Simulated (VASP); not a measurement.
# Zn (P6_3/mmc) in VASP: a series of runs

The runs below take Zn through relaxation of cell and atoms, single point, with PBEsol.

Program: VASP 6.6.1. These are calculated values, not measurements. Logs are shortened: lines on timing, memory, paths and dates and some standing lists are left out, and cuts for length are marked.

**1. The cell of the first run**

The structure is hexagonal, space group P6_3/mmc (No. 194). Conventional cell: a = 2.854 Å, b = 2.854 Å, c = 9.204 Å, α = 90.00°, β = 90.00°, γ = 120.00°. Within 3.7 Å of Zn (site symmetry -3m) lie 12 Zn at 2.83 to 2.85 Å. Zn (site symmetry -6m2) has 12 Zn at 2.83 to 2.85 Å within 3.7 Å.

**2. Relaxation of cell and atoms, PBEsol**

File INCAR:

```
SYSTEM = Zn
PREC     = Accurate       ! precision mode
ENCUT    = 500            ! plane-wave cutoff, eV
EDIFF    = 1E-7           ! SCF threshold, eV
ISMEAR   = 0              ! smearing method
SIGMA    = 0.1            ! smearing width, eV
LREAL    = .False.        ! projectors in reciprocal space
LASPH    = .True.         ! aspherical terms in the spheres
NELM     = 120            ! most SCF steps
ALGO     = Normal         ! electronic algorithm
ISIF     = 3              ! what is computed and relaxed
LWAVE    = .False.        ! write WAVECAR
LCHARG   = .False.        ! write CHGCAR
GGA      = PS             ! functional
IBRION   = 2              ! ionic algorithm
NSW      = 90             ! ionic steps
EDIFFG   = -0.04          ! ionic threshold
GGA_COMPAT= .False.      
NELMIN   = 4
```

File KPOINTS:

```
Automatic mesh
0
Gamma
  9 9 2
  0 0 0
```

File POSCAR:

```
Zn
1.0
    2.8538749427      0.0000000000      0.0000000000
   -1.4269374713      2.4715281996      0.0000000000
    0.0000000000      0.0000000000      9.2043099678
Zn
4
Direct
    0.0000000000      0.0000000000      0.0000000000
    0.0000000000      0.0000000000      0.5000000000
    0.3333333333      0.6666666667      0.7500000000
    0.6666666667      0.3333333333      0.2500000000
```

Potentials or basis: VASP PAW PBE potentials, release 64 (Zn).

The run is started by

```console
$ cat potpaw_PBE.64/Zn/POTCAR > POTCAR
$ mpirun -np 1 vasp_std > vasp.out
```

OUTCAR:

```text
SYSTEM = Zn
   PREC = Accurate
   ENCUT = 500
   EDIFF = 1E-7
   ISMEAR = 0
   LREAL = .False.
   LASPH = .True.
   NELM = 120
   ISIF = 3
   GGA = PS
   IBRION = 2
   NSW = 90
   EDIFFG = -0.04
   NELMIN = 4

 ion  position               nearest neighbor table
   1  0.000  0.000  0.000-   3 2.83   4 2.83   3 2.83   4 2.83   4 2.83   3 2.83
   2  0.000  0.000  0.500-   3 2.83   4 2.83   3 2.83   4 2.83   4 2.83   3 2.83
   3  0.333  0.667  0.750-   1 2.83   2 2.83   1 2.83   2 2.83   1 2.83   2 2.83
   4  0.667  0.333  0.250-   1 2.83   2 2.83   1 2.83   2 2.83   1 2.83   2 2.83

  LATTYP: Found a hexagonal cell.
 ALAT       =     2.8538749427
 C/A-ratio  =     3.2251973729

  Lattice vectors:

 A1 = (   2.8538749427,   0.0000000000,   0.0000000000)
 A2 = (  -1.4269374713,   2.4715281996,   0.0000000000)
 A3 = (   0.0000000000,   0.0000000000,   9.2043099678)

Analysis of symmetry for initial positions (statically):
=====================================================================
 Subroutine PRICEL returns:
 Original cell was already a primitive cell.

 Routine SETGRP: Setting up the symmetry group for a
 hexagonal supercell.

 Subroutine GETGRP returns: Found 24 space group operations
 (whereof 12 operations were pure point group operations)
 out of a pool of 24 trial point group operations.

The static configuration has the point symmetry D_3d.
 The point group associated with its full space group is D_6h.

Analysis of symmetry for dynamics (positions and initial velocities):
=====================================================================
 Subroutine PRICEL returns:
 Original cell was already a primitive cell.

 Routine SETGRP: Setting up the symmetry group for a
 hexagonal supercell.

 Subroutine GETGRP returns: Found 24 space group operations
 (whereof 12 operations were pure point group operations)
 out of a pool of 24 trial point group operations.

The dynamic configuration has the point symmetry D_3d.
 The point group associated with its full space group is D_6h.

 Subroutine INISYM returns: Found 24 space group operations
 (whereof 12 operations are pure point group operations),
 and found     1 'primitive' translations

----------------------------------------------------------------------------------------

                                     Primitive cell

  volume of cell :      64.9220

  direct lattice vectors                    reciprocal lattice vectors
     2.853874943  0.000000000  0.000000000     0.350400778  0.202303983  0.000000000
    -1.426937471  2.471528200  0.000000000     0.000000000  0.404607967  0.000000000
     0.000000000  0.000000000  9.204309968     0.000000000  0.000000000  0.108644755

  length of vectors
     2.853874943  2.853874943  9.204309968     0.404607967  0.404607967  0.108644755

  position of ions in fractional coordinates (direct lattice)
     0.000000000  0.000000000  0.000000000
     0.000000000  0.000000000  0.500000000
     0.333333333  0.666666667  0.750000000
     0.666666667  0.333333333  0.250000000

  ion indices of the primitive-cell ions
   primitive index   ion index
                 1           1
                 2           2
                 3           3
                 4           4

----------------------------------------------------------------------------------------

 KPOINTS: Automatic mesh

Automatic generation of k-mesh.
 Grid dimensions read from file:
 generate k-points for:    9    9    2

 Generating k-lattice:

  Cartesian coordinates                     Fractional coordinates (reciprocal lattice)
     0.038933420  0.022478220  0.000000000     0.111111111  0.000000000  0.000000000
     0.000000000  0.044956441  0.000000000     0.000000000  0.111111111  0.000000000
     0.000000000  0.000000000  0.054322377     0.000000000  0.000000000  0.500000000

  Length of vectors
     0.044956441  0.044956441  0.054322377

  Shift w.r.t. Gamma in fractional coordinates (k-lattice)
     0.000000000  0.000000000  0.000000000

 Subroutine IBZKPT returns following result:
 ===========================================

 Found     24 irreducible k-points:

 Following reciprocal coordinates:
            Coordinates               Weight
  0.000000  0.000000  0.000000      1.000000
  0.111111 -0.000000  0.000000      6.000000
  0.222222 -0.000000  0.000000      6.000000
  0.333333 -0.000000  0.000000      6.000000
  0.444444 -0.000000  0.000000      6.000000
  0.111111  0.111111  0.000000      6.000000
[... 16 lines left out ...]
  0.333333  0.222222  0.500000     12.000000
  0.333333  0.333333  0.500000      2.000000
   k-points           NKPTS =     24   k-points in BZ     NKDIM =     24   number of bands    NBANDS=     28
   number of dos      NEDOS =    301   number of ions     NIONS =      4
   total plane-waves  NPLWV =  40320
   dimension x,y,z NGX =    24 NGY =   24 NGZ =   70
   dimension x,y,z NGXF=    48 NGYF=   48 NGZF=  140
   ions per type =               4
   NGX,Y,Z   is equivalent  to a cutoff of  13.98, 13.98, 12.64 a.u.
   NGXF,Y,Z  is equivalent  to a cutoff of  27.96, 27.96, 25.29 a.u.
 SYSTEM =  Zn
   PREC   = accura    normal or accurate (medium, high low for compatibility)
   ISTART =      0    job   : 0-new  1-cont  2-samecut
   ICHARG =      2    charge: 1-file 2-atom 10-const
   ISPIN  =      1    spin polarized calculation?
   LNONCOLLINEAR =      F non collinear calculations
   LSORBIT =      F    spin-orbit coupling
   LASPH  =      T    aspherical Exc in radial PAW
   ENCUT  =  500.0 eV  36.75 Ry    6.06 a.u.   5.20  5.20 16.78*2*pi/ulx,y,z
   NELM   =    120;   NELMIN=  4; NELMDL= -5     # of ELM steps
   EDIFF  = 0.1E-06   stopping-criterion for ELM
   LREAL  =      F    real-space projection
   EDIFFG = -.4E-01   stopping-criterion for IOM
   NSW    =     90    number of steps for IOM
   IBRION =      2    ionic relax: 0-MD 1-quasi-New 2-CG
   NFREE  =      1    steps in history (QN), initial steepest desc. (CG)
   ISIF   =      3    stress and relaxation
   ISYM   =      2    0-nonsym 1-usesym 2-fastsym
   POTIM  = 0.5000    time-step for ionic-motion
   TEBEG  =    0.0;   TEEND  =   0.0 temperature during run
   PSTRESS=    0.0 pullay stress
   NELECT =      48.0000    total number of electrons
   NUPDOWN=      -1.0000    fix difference up-down
   EMIN   =  10.00;   EMAX   =-10.00  energy-range for DOS
   EFERMI =   0.00;   METHOD = LEGACY
   ISMEAR =     0;   SIGMA  =   0.10  broadening in eV -4-tet -1-fermi 0-gaus
   EFERMI_NEDOS =   21; number of points for ismear=-14 and -15
   IALGO  =     38    algorithm
   IMIX   =      4    mixing-type and parameters
     AMIX     =   0.40;   BMIX     =  1.00
     AMIX_MAG =   1.60;   BMIX_MAG =  1.00
  volume/ion in A,a.u.               =      16.23       109.53
  Fermi-wavevector in a.u.,A,eV,Ry     =   1.480328  2.797415 29.815418  2.191371
  Thomas-Fermi vector in A             =   2.594376
   LORBIT       =      0    0 simple, 1 ext, 2 COOP (PROOUT), +10 PAW based schemes
   GGA     = PS    functional components
   LHFCALC =     F    Hartree Fock is set to
   AEXX    =    0.0000 exact exchange contribution
   IVDW    =     0    specifies the selected vdW correction
   LEPSILON=     F    determine dielectric tensor
   LRPA    =     F    only Hartree local field effects (RPA)
 conjugate gradient relaxation of ions
 non-spin polarized calculation
 Gauss-broadening in eV      SIGMA  =   0.10
  energy-cutoff  :      500.00
  volume of cell :       64.92
 maximum number of plane-waves:      1664
 NGX is ok and might be reduce to    24

--------------------------------------- Ionic step        1  -------------------------------------------

 number of electron      48.0000015 magnetization

 Free energy of the ion-electron system (eV)
  ---------------------------------------------------
  ext. energy  EPLUGINS =         0.00000000
  ---------------------------------------------------
  free energy    TOTEN  =        -5.99135403 eV

  energy without entropy =       -5.98481468  energy(sigma->0) =       -5.98808435

------------------------ aborting loop because EDIFF is reached ----------------------------------------

  FORCE on cell =-STRESS in cart. coord.  units (eV):
  Direction    XX          YY          ZZ          XY          YZ          ZX
  --------------------------------------------------------------------------------------
  -------------------------------------------------------------------------------------
  Total       -3.0051645     -3.0051645     -4.0801026     -0.0000000      0.0000000      0.0000000
  in kB      -74.1629651    -74.1629651   -100.6908302     -0.0000000      0.0000000      0.0000000
  external PRESSURE =     -83.0055868 kB  Pullay stress =       0.0000000 kB

 VOLUME and BASIS-vectors are now :
 -----------------------------------------------------------------------------
  energy-cutoff  :      500.00
  volume of cell :       64.92
      direct lattice vectors                 reciprocal lattice vectors
     2.853874943  0.000000000  0.000000000     0.350400778  0.202303983  0.000000000
    -1.426937471  2.471528200  0.000000000     0.000000000  0.404607967  0.000000000
     0.000000000  0.000000000  9.204309968     0.000000000  0.000000000  0.108644755
[... 115 lines left out ...]
 POSITION                                       TOTAL-FORCE (eV/Angst)
 -----------------------------------------------------------------------------------
      0.00000      0.00000      0.00000        -0.000000     -0.000000      0.000000
      0.00000      0.00000      4.36727        -0.000000     -0.000000      0.000000
     -0.00000      1.58575      6.55090        -0.000000     -0.000000     -0.000000
      1.37330      0.79287      2.18363         0.000000      0.000000      0.000000
 -----------------------------------------------------------------------------------
    total drift:                                0.000000      0.000000      0.000000

  FREE ENERGIE OF THE ION-ELECTRON SYSTEM (eV)
  ---------------------------------------------------
  free  energy   TOTEN  =        -6.2329414142 eV

  energy  without entropy=       -6.2278747542  energy(sigma->0) =       -6.23040808

--------------------------------------- Ionic step        5  -------------------------------------------

 number of electron      48.0000058 magnetization

 Free energy of the ion-electron system (eV)
  ---------------------------------------------------
  ext. energy  EPLUGINS =         0.00000000
  ---------------------------------------------------
  free energy    TOTEN  =        -6.23453653 eV

  energy without entropy =       -6.22973589  energy(sigma->0) =       -6.23213621

 E-fermi :   3.4410     XC(G=0): -12.0632

 val. band max:        3.3260328045   @ k =   0.4444   0.1111   0.0000
 cond. band min:       3.4926338951   @ k =   0.2222   0.1111   0.0000
 fundamental gap:      0.1666010907
 Fermi energy:         3.4409972304

 k-point     1 :       0.0000    0.0000    0.0000
  band No.  band energies     occupation
      1      -7.5169      2.00000
      2      -5.7456      2.00000
      3      -5.7395      2.00000
      4      -5.2276      2.00000
      5      -4.4092      2.00000
      6      -4.4092      2.00000
[... 20 lines left out ...]
     27      11.4915      0.00000
[... 734 lines left out ...]
 POSITION                                       TOTAL-FORCE (eV/Angst)
 -----------------------------------------------------------------------------------
      1.36948      2.37201      0.00000        -0.000000      0.000000      0.000000
      1.36948      2.37201      4.38255        -0.000000      0.000000      0.000000
     -0.00000      1.58134      6.57383         0.000000     -0.000000     -0.000000
      1.36948      0.79067      2.19128        -0.000000      0.000000      0.000000
 -----------------------------------------------------------------------------------
    total drift:                                0.000000     -0.000000     -0.000000

  FREE ENERGIE OF THE ION-ELECTRON SYSTEM (eV)
  ---------------------------------------------------
  free  energy   TOTEN  =        -6.2345365272 eV

  energy  without entropy=       -6.2297358912  energy(sigma->0) =       -6.23213621

 reached required accuracy - stopping structural energy minimisation
```

Run time: 2.3 min. Hardware: 1 thread of Intel Xeon 8481C, shared host; peak memory 0.21 GiB.

Results:

```yaml
Free_energy: -6.2345 eV
Relaxed_volume: 14.24 Å³/atom
Relaxed_cell: a = 2.739 Å, b = 2.739 Å, c = 8.765 Å, α = 90.00°, β = 90.00°, γ = 120.00°
Space_group_after_relaxing_to_0.1_Å: P6_3/mmc (No. 194)
Energy_gained_by_relaxing: 60.8 meV/atom
Ionic_steps: 5
Pressure_after_relaxing: -0.2 GPa
Band_gap_on_the_k_mesh: zero (bands 24 and 25 overlap by 2.90 eV)
```

Stress tensor (GPa, compression positive):
```
-0.32  0.00  0.00
 0.00 -0.32  0.00
 0.00  0.00  0.17
```

The path:
```csv
step,energy change (eV),largest force (eV/Å),pressure (GPa),volume (Å³)
1,0.0000,0.0000,-8.30,64.92
2,-0.2409,0.0000,-0.75,57.33
3,-0.2416,0.0000,-0.03,56.91
4,-0.2416,0.0000,-0.28,57.06
5,-0.2432,0.0000,-0.15,56.95
```

Final structure:
```xyz
4
Lattice="2.7390 0.0000 0.0000 -1.3695 2.3720 0.0000 0.0000 0.0000 8.7651" Properties=species:S:1:pos:R:3 pbc="T T T"
Zn    1.3695    2.3720    0.0000
Zn    1.3695    2.3720    4.3826
Zn    0.0000    1.5813    6.5738
Zn    1.3695    0.7907    2.1913
```

Levels at points of the mesh, in eV from the Fermi level:
| k point | band 21 | band 22 | band 23 | band 24 | band 25 | band 26 | band 27 | band 28 |
| --- | --- | --- | --- | --- | --- | --- | --- | --- |
| (0.00, 0.00, 0.00) | -7.26 | -7.09 | -7.09 | -3.12 | -1.06 | 8.05 | 8.05 | 15.33 |
| (0.00, 0.00, 0.50) | -7.16 | -7.16 | -5.79 | -5.79 | 2.64 | 2.64 | 14.26 | 14.26 |

Caveat: the PAW data sets were made with another functional, which shifts forces and pressure a little.

**3. Relaxation of cell and atoms, PBEsol**

File INCAR:

```
PREC = Accurate
ENCUT = 500
EDIFF = 1E-7
ISMEAR = 0
SIGMA = 0.1
LREAL = F
LASPH = T
NELM = 120
ALGO = Normal
ISIF = 3
LWAVE = F
LCHARG = F
GGA = PS
IBRION = 2
NSW = 90
EDIFFG = -0.04
GGA_COMPAT = F
NELMIN = 4
```

File KPOINTS:

```
Automatic mesh
0
Gamma
  9 9 4
```

File POSCAR:

```
Zn
1.0
    2.6647980532      0.0000000000      0.0000000000
   -1.3323990266      2.3077828100      0.0000000000
    0.0000000000      0.0000000000      4.9467000000
Zn
2
Direct
    0.3333333333      0.6666666667      0.2500000000
    0.6666666667      0.3333333333      0.7500000000
```

Potentials or basis: VASP PAW PBE potentials, release 64 (Zn).

The run is started by

```console
$ cat potpaw_PBE.64/Zn/POTCAR > POTCAR
$ mpirun -np 1 vasp_std > vasp.out
```

Run time: 92 s. Hardware: 1 thread of Intel Xeon 8481C, shared host; peak memory 0.15 GiB.

The run converged. Its results:

| Item | Value |
| --- | --- |
| Free energy | -3.1425 eV |
| Relaxed volume | 14.10 Å³/atom |
| Relaxed cell | a = 2.639 Å, b = 2.639 Å, c = 4.677 Å, α = 90.00°, β = 90.00°, γ = 120.00° |
| Space group after relaxing (to 0.1 Å) | P6_3/mmc (No. 194) |
| Energy gained by relaxing | 25.8 meV/atom |
| Ionic steps | 9 |
| Pressure after relaxing | 0.0 GPa |
| Band gap on the k mesh | zero (bands 12 and 13 overlap by 3.21 eV) |

Stress tensor (GPa, compression positive):
```
-0.01  0.00  0.00
 0.00 -0.01  0.00
 0.00  0.00  0.09
```

Step by step:
| step | energy change (eV) | largest force (eV/Å) | pressure (GPa) | volume (Å³) |
| --- | --- | --- | --- | --- |
| 1 | 0.0000 | 0.0000 | -5.07 | 30.42 |
| 2 | -0.0364 | 0.0000 | 0.05 | 28.35 |
| 3 | -0.0364 | 0.0000 | 0.14 | 28.33 |
| 4 | -0.0455 | 0.0000 | 0.56 | 28.13 |
| 5 | -0.0450 | 0.0000 | 2.15 | 27.52 |
| 6 | -0.0465 | 0.0000 | 1.82 | 27.65 |
| 7 | -0.0503 | 0.0000 | 1.13 | 27.90 |
| 8 | -0.0513 | 0.0000 | -0.40 | 28.36 |
| 9 | -0.0516 | 0.0000 | 0.02 | 28.21 |

Final structure:
```yaml
crystal:
  lattice:
    - [2.63920, 0.00000, 0.00000]
    - [-1.31960, 2.28562, 0.00000]
    - [0.00000, 0.00000, 4.67652]
  atoms:
    - { symbol: Zn, position: [0.33333, 0.66667, 0.25000] }
    - { symbol: Zn, position: [0.66667, 0.33333, 0.75000] }
```

Levels at points of the mesh, in eV from the Fermi level:
```tsv
k point	band 8	band 9	band 10	band 11	band 12	band 13	band 14	band 15	band 16
(0.00, 0.00, 0.00)	-7.55	-7.55	-7.25	-7.25	-3.87	-2.48	15.93	17.33	17.33
(0.00, 0.00, 0.50)	-7.91	-7.36	-7.36	-7.36	-7.36	5.71	5.71	18.83	18.83
```

Caveat: the PAW data sets were made with another functional, which shifts forces and pressure a little.

**4. Single point, PBEsol**

This run uses another cell than the first one, of 16.35 Å³/atom.

File INCAR:

```
  PREC = Accurate
  ENCUT = 500
  EDIFF = 1E-6
  ISMEAR = 0
  SIGMA = 0.1
  LREAL = F
  LASPH = T
  NELM = 120
  ALGO = Normal
  ISIF = 2
  LWAVE = F
  LCHARG = T
  GGA = PS
  LELF = T
  LVHAR = T
  NBANDS = 32
  GGA_COMPAT = F
```

File KPOINTS:

```
regular mesh
0
Gamma
  6 6 2
```

File POSCAR:

```
Zn
1.0
    3.0268385533      0.0000000000      0.0000000000
   -1.5134192767      2.6213190803      0.0000000000
    0.0000000000      0.0000000000      8.2438285802
Zn
4
Direct
    0.0000000000      0.0000000000      0.2500000000
    0.0000000000      0.0000000000      0.7500000000
    0.3333333333      0.6666666667      0.7500000000
    0.6666666667      0.3333333333      0.2500000000
```

The run is started by

```console
$ cat potpaw_PBE.64/Zn/POTCAR > POTCAR
$ mpirun -np 1 vasp_std > vasp.out
```

Run time: 21 s. Hardware: 1 thread of Intel Xeon 8481C, shared host; peak memory 0.18 GiB.

Results (log left out):

| Item | Value |
| --- | --- |
| Free energy | 16.3317 eV |
| Pressure | 135.1 GPa |
| Band gap on the k mesh | zero (bands 24 and 25 overlap by 3.98 eV) |

Stress tensor (GPa, compression positive):
```
203.31   0.00   0.00
  0.00 203.31   0.00
  0.00   0.00  -1.41
```

Levels at points of the mesh, in eV from the Fermi level:
| k point | band 22 | band 23 | band 24 | band 25 | band 26 | band 27 |
| --- | --- | --- | --- | --- | --- | --- |
| (0.00, 0.00, 0.00) | -8.14 | -4.33 | -1.49 | 4.04 | 9.91 | 9.91 |
| (0.50, 0.00, 0.00) | -5.04 | -3.94 | -3.70 | 1.50 | 2.33 | 3.61 |
| (0.00, 0.00, 0.50) | -8.15 | -3.11 | -3.11 | 6.86 | 6.86 | 10.00 |
| (0.50, 0.00, 0.50) | -5.13 | -3.88 | -3.88 | 2.38 | 2.38 | 3.75 |

Caveat: the k points lie up to 0.40 Å⁻¹ apart, too coarse for converged energies and pressures of a metal; the PAW data sets were made with another functional, which shifts forces and pressure a little.

**5. Summary**

```csv
task,cell,k mesh,gap on the mesh (eV),pressure (GPa),relaxed volume (Å³/atom)
relaxation of cell and atoms,"relaxed from a = 2.854, b = 2.854, c = 9.204 Å, angles 90.0, 90.0, 120.0°, 4 atoms, atomic positions A",9 × 9 × 2,none,-0.2,14.24
relaxation of cell and atoms,"relaxed from a = 2.665, b = 2.665, c = 4.947 Å, angles 90.0, 90.0, 120.0°, 2 atoms, atomic positions B",9 × 9 × 4,none,0.0,14.10
single point,"a = 3.027, b = 3.027, c = 8.244 Å, angles 90.0, 90.0, 120.0°, 4 atoms, atomic positions C",6 × 6 × 2,none,135.1,-
```

Alike in all rows: level PBEsol; potentials or basis VASP PAW PBE potentials, release 64 (Zn); no spin polarisation; cutoff (eV) 500; smearing gaussian 0.1 eV.

Caveats: some runs use coarse meshes; the PAW data sets were made with another functional, which shifts forces and pressure a little.

Absolute energies hang on the potentials; compare differences alone.

The gap in the log of VASP goes by the Fermi energy; the results here count the filled bands.